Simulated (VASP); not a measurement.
# ZrO2 (Fm-3m) in VASP: a series of runs

Runs on ZrO2. Level: LDA. Tasks: single point, relaxation of cell and atoms.

Program: VASP 6.6.1. These are calculated values, not measurements. Logs are shortened: lines on timing, memory, paths and dates and some standing lists are left out, and cuts for length are marked.

### 1 The cell of the first run

The structure is cubic, space group Fm-3m (No. 225). The conventional cell has a = 5.029 Å, b = 5.029 Å, c = 5.029 Å, α = 90.00°, β = 90.00°, γ = 90.00°. Zr (site symmetry m-3m) has 8 O at 2.18 Å within 2.9 Å. O (site symmetry -43m) has 4 Zr at 2.18 Å and 6 O at 2.51 Å within 2.9 Å.

### 2 Single point, LDA

INCAR reads:

```
ALGO     = Normal         # electronic algorithm
EDIFF    = 1E-6           # SCF threshold, eV
ENCUT    = 600            # plane-wave cutoff, eV
GGA      = CA             # functional
GGA_COMPAT= False        
ISIF     = 2              # what is computed and relaxed
ISMEAR   = 0              # smearing method
LASPH    = True           # aspherical terms in the spheres
LCHARG   = False          # write CHGCAR
LREAL    = False          # projectors in reciprocal space
LWAVE    = False          # write WAVECAR
NBANDS   = 19             # bands
NELM     = 120            # most SCF steps
PREC     = Accurate       # precision mode
SIGMA    = 0.1            # smearing width, eV
```

KPOINTS reads:

```
k-points
0
Gamma
  6 6 6
```

POSCAR reads:

```
ZrO2
1.0
    0.0000000000      2.5142764161      2.5142764161
    2.5142764161      0.0000000000      2.5142764161
    2.5142764161      2.5142764161      0.0000000000
Zr O
1 2
Direct
    0.0000000000      0.0000000000      0.0000000000
    0.2500000000      0.2500000000      0.2500000000
    0.7500000000      0.7500000000      0.7500000000
```

Potentials or basis: VASP PAW LDA potentials, release 64 (Zr_sv, O).

Command:

```console
cat potpaw_LDA.64/Zr_sv/POTCAR potpaw_LDA.64/O/POTCAR > POTCAR
mpirun -np 1 vasp_std > vasp.out
```

OUTCAR:

```text
EDIFF = 1E-6
   ENCUT = 600
   GGA = CA
   ISIF = 2
   ISMEAR = 0
   LASPH = True
   LREAL = False
   NELM = 120
   PREC = Accurate

 ion  position               nearest neighbor table
   1  0.000  0.000  0.000-   3 2.18   3 2.18   3 2.18   2 2.18   3 2.18   2 2.18   2 2.18   2 2.18

   2  0.250  0.250  0.250-   1 2.18   1 2.18   1 2.18   1 2.18
   3  0.750  0.750  0.750-   1 2.18   1 2.18   1 2.18   1 2.18

  LATTYP: Found a face centered cubic cell.
 ALAT       =     5.0285528322

  Lattice vectors:

 A1 = (   0.0000000000,   2.5142764161,   2.5142764161)
 A2 = (   2.5142764161,   0.0000000000,   2.5142764161)
 A3 = (   2.5142764161,   2.5142764161,   0.0000000000)

Analysis of symmetry for initial positions (statically):
=====================================================================
 Subroutine PRICEL returns:
 Original cell was already a primitive cell.

 Routine SETGRP: Setting up the symmetry group for a
 face centered cubic supercell.

 Subroutine GETGRP returns: Found 48 space group operations
 (whereof 48 operations were pure point group operations)
 out of a pool of 48 trial point group operations.

The static configuration has the point symmetry O_h .

Analysis of symmetry for dynamics (positions and initial velocities):
=====================================================================
 Subroutine PRICEL returns:
 Original cell was already a primitive cell.

 Routine SETGRP: Setting up the symmetry group for a
 face centered cubic supercell.

 Subroutine GETGRP returns: Found 48 space group operations
 (whereof 48 operations were pure point group operations)
 out of a pool of 48 trial point group operations.

The dynamic configuration has the point symmetry O_h .

 Subroutine INISYM returns: Found 48 space group operations
 (whereof 48 operations are pure point group operations),
 and found     1 'primitive' translations

----------------------------------------------------------------------------------------

                                     Primitive cell

  volume of cell :      31.7884

  direct lattice vectors                    reciprocal lattice vectors
     0.000000000  2.514276416  2.514276416    -0.198864372  0.198864372  0.198864372
     2.514276416  0.000000000  2.514276416     0.198864372 -0.198864372  0.198864372
     2.514276416  2.514276416  0.000000000     0.198864372  0.198864372 -0.198864372

  length of vectors
     3.555723807  3.555723807  3.555723807     0.344443196  0.344443196  0.344443196

  position of ions in fractional coordinates (direct lattice)
     0.000000000  0.000000000  0.000000000
     0.250000000  0.250000000  0.250000000
     0.750000000  0.750000000  0.750000000

  ion indices of the primitive-cell ions
   primitive index   ion index
                 1           1
                 2           2
                 3           3

----------------------------------------------------------------------------------------

 KPOINTS: k-points

Automatic generation of k-mesh.
 Grid dimensions read from file:
 generate k-points for:    6    6    6

 Generating k-lattice:

  Cartesian coordinates                     Fractional coordinates (reciprocal lattice)
    -0.033144062  0.033144062  0.033144062     0.166666667  0.000000000  0.000000000
     0.033144062 -0.033144062  0.033144062     0.000000000  0.166666667  0.000000000
     0.033144062  0.033144062 -0.033144062     0.000000000  0.000000000  0.166666667

  Length of vectors
     0.057407199  0.057407199  0.057407199

  Shift w.r.t. Gamma in fractional coordinates (k-lattice)
     0.000000000  0.000000000  0.000000000

 Subroutine IBZKPT returns following result:
 ===========================================

 Found     16 irreducible k-points:

 Following reciprocal coordinates:
            Coordinates               Weight
  0.000000  0.000000  0.000000      1.000000
  0.166667  0.000000  0.000000      8.000000
  0.333333  0.000000  0.000000      8.000000
  0.500000  0.000000  0.000000      4.000000
  0.166667  0.166667  0.000000      6.000000
  0.333333  0.166667  0.000000     24.000000
[... 8 lines left out ...]
 -0.333333  0.333333  0.166667     24.000000
 -0.333333  0.500000  0.166667     12.000000
   k-points           NKPTS =     16   k-points in BZ     NKDIM =     16   number of bands    NBANDS=     19
   number of dos      NEDOS =    301   number of ions     NIONS =      3
   total plane-waves  NPLWV =  21952
   dimension x,y,z NGX =    28 NGY =   28 NGZ =   28
   dimension x,y,z NGXF=    56 NGYF=   56 NGZF=   56
   ions per type =               1   2
   NGX,Y,Z   is equivalent  to a cutoff of  13.09, 13.09, 13.09 a.u.
   NGXF,Y,Z  is equivalent  to a cutoff of  26.18, 26.18, 26.18 a.u.
 SYSTEM =  unknown system
   PREC   = accura    normal or accurate (medium, high low for compatibility)
   ISTART =      0    job   : 0-new  1-cont  2-samecut
   ICHARG =      2    charge: 1-file 2-atom 10-const
   ISPIN  =      1    spin polarized calculation?
   LNONCOLLINEAR =      F non collinear calculations
   LSORBIT =      F    spin-orbit coupling
   LASPH  =      T    aspherical Exc in radial PAW
   ENCUT  =  600.0 eV  44.10 Ry    6.64 a.u.   7.10  7.10  7.10*2*pi/ulx,y,z
   NELM   =    120;   NELMIN=  2; NELMDL= -5     # of ELM steps
   EDIFF  = 0.1E-05   stopping-criterion for ELM
   LREAL  =      F    real-space projection
   EDIFFG = 0.1E-04   stopping-criterion for IOM
   NSW    =      0    number of steps for IOM
   IBRION =     -1    ionic relax: 0-MD 1-quasi-New 2-CG
   NFREE  =      0    steps in history (QN), initial steepest desc. (CG)
   ISIF   =      2    stress and relaxation
   ISYM   =      2    0-nonsym 1-usesym 2-fastsym
   POTIM  = 0.5000    time-step for ionic-motion
   TEBEG  =    0.0;   TEEND  =   0.0 temperature during run
   PSTRESS=    0.0 pullay stress
   NELECT =      24.0000    total number of electrons
   NUPDOWN=      -1.0000    fix difference up-down
   EMIN   =  10.00;   EMAX   =-10.00  energy-range for DOS
   EFERMI =   0.00;   METHOD = LEGACY
   ISMEAR =     0;   SIGMA  =   0.10  broadening in eV -4-tet -1-fermi 0-gaus
   EFERMI_NEDOS =   21; number of points for ismear=-14 and -15
   IALGO  =     38    algorithm
   IMIX   =      4    mixing-type and parameters
     AMIX     =   0.40;   BMIX     =  1.00
     AMIX_MAG =   1.60;   BMIX_MAG =  1.00
  volume/ion in A,a.u.               =      10.60        71.51
  Fermi-wavevector in a.u.,A,eV,Ry     =   1.490695  2.817006 30.234493  2.222173
  Thomas-Fermi vector in A             =   2.603445
   LORBIT       =      0    0 simple, 1 ext, 2 COOP (PROOUT), +10 PAW based schemes
   GGA     = CA    functional components
   LHFCALC =     F    Hartree Fock is set to
   AEXX    =    0.0000 exact exchange contribution
   IVDW    =     0    specifies the selected vdW correction
   LEPSILON=     F    determine dielectric tensor
   LRPA    =     F    only Hartree local field effects (RPA)
 non-spin polarized calculation
 Gauss-broadening in eV      SIGMA  =   0.10
  energy-cutoff  :      600.00
  volume of cell :       31.79
 maximum number of plane-waves:      1068
   NGX = 15   NGY = 15   NGZ = 15

 number of electron      23.9999995 magnetization

 Free energy of the ion-electron system (eV)
  ---------------------------------------------------
  ext. energy  EPLUGINS =         0.00000000
  ---------------------------------------------------
  free energy    TOTEN  =       -31.37248955 eV

  energy without entropy =      -31.37248955  energy(sigma->0) =      -31.37248955

 E-fermi :   7.7968     XC(G=0): -12.4687

 val. band max:        7.3626082520   @ k =   0.5000   0.5000   0.0000
 cond. band min:      10.6895664400   @ k =   0.0000   0.0000   0.0000
 fundamental gap:      3.3269581880
 Fermi energy:         7.7967536466

 k-point     1 :       0.0000    0.0000    0.0000
  band No.  band energies     occupation
      1     -40.2067      2.00000
      2     -18.1976      2.00000
      3     -18.1976      2.00000
      4     -18.1976      2.00000
      5     -10.7390      2.00000
      6      -7.9314      2.00000
[... 11 lines left out ...]
     18      17.2019      0.00000
     19      21.7283      0.00000

 k-point     2 :       0.1667    0.0000    0.0000
  band No.  band energies     occupation
      1     -40.1919      2.00000
      2     -18.4275      2.00000
      3     -18.2191      2.00000
      4     -18.2191      2.00000
      5     -10.3239      2.00000
      6      -8.2222      2.00000
[... 11 lines left out ...]
     18      16.7921      0.00000
     19      21.2625      0.00000

 k-point     3 :       0.3333    0.0000    0.0000
  band No.  band energies     occupation
      1     -40.1621      2.00000
      2     -18.8368      2.00000
      3     -18.2615      2.00000
      4     -18.2615      2.00000
      5      -9.7486      2.00000
      6      -8.4445      2.00000
[... 11 lines left out ...]
     18      16.8972      0.00000
     19      20.8485      0.00000

 k-point     4 :       0.5000    0.0000    0.0000
  band No.  band energies     occupation
      1     -40.1472      2.00000
      2     -19.0221      2.00000
      3     -18.2825      2.00000
      4     -18.2825      2.00000
      5      -9.7189      2.00000
      6      -8.2469      2.00000
[... 231 lines left out ...]
     18      18.2364      0.00000
     19      22.3547      0.00000

 k-point    15 :      -0.3333    0.3333    0.1667
  band No.  band energies     occupation
      1     -40.1324      2.00000
      2     -18.8452      2.00000
      3     -18.6505      2.00000
      4     -18.3661      2.00000
      5      -9.0203      2.00000
      6      -8.6575      2.00000
[... 11 lines left out ...]
     18      18.7874      0.00000
     19      22.6905      0.00000

 k-point    16 :      -0.3333    0.5000    0.1667
  band No.  band energies     occupation
      1     -40.1275      2.00000
      2     -18.9275      2.00000
      3     -18.5920      2.00000
      4     -18.4142      2.00000
      5      -9.0395      2.00000
      6      -8.5484      2.00000
[... 11 lines left out ...]
     18      19.9834      0.00000
     19      22.4424      0.00000

------------------------ aborting loop because EDIFF is reached ----------------------------------------

  FORCE on cell =-STRESS in cart. coord.  units (eV):
  Direction    XX          YY          ZZ          XY          YZ          ZX
  --------------------------------------------------------------------------------------
  -------------------------------------------------------------------------------------
  Total        0.0424913      0.0424913      0.0424913      0.0000000      0.0000000      0.0000000
  in kB        2.1416161      2.1416161      2.1416161      0.0000000      0.0000000      0.0000000
  external PRESSURE =       2.1416161 kB  Pullay stress =       0.0000000 kB

 VOLUME and BASIS-vectors are now :
 -----------------------------------------------------------------------------
  energy-cutoff  :      600.00
  volume of cell :       31.79
      direct lattice vectors                 reciprocal lattice vectors
     0.000000000  2.514276416  2.514276416    -0.198864372  0.198864372  0.198864372
     2.514276416  0.000000000  2.514276416     0.198864372 -0.198864372  0.198864372
     2.514276416  2.514276416  0.000000000     0.198864372  0.198864372 -0.198864372

 POSITION                                       TOTAL-FORCE (eV/Angst)
 -----------------------------------------------------------------------------------
      0.00000      0.00000      0.00000        -0.000000     -0.000000      0.000000
      1.25714      1.25714      1.25714        -0.000000      0.000000     -0.000000
      3.77141      3.77141      3.77141         0.000000      0.000000      0.000000
 -----------------------------------------------------------------------------------
    total drift:                                0.000000      0.000000      0.000000

  FREE ENERGIE OF THE ION-ELECTRON SYSTEM (eV)
  ---------------------------------------------------
  free  energy   TOTEN  =       -31.3724895485 eV

  energy  without entropy=      -31.3724895485  energy(sigma->0) =      -31.37248955
```

It took 11 s on 1 thread of Intel Xeon 8259CL, shared host; peak memory 0.14 GiB.

What came out:

* Free energy: -31.3725 eV
* Pressure: 0.2 GPa
* Band gap on the k mesh: 3.33 eV (least direct gap 3.78 eV)

A k mesh can miss the band edges.

(Continued in part 2 of 2.)
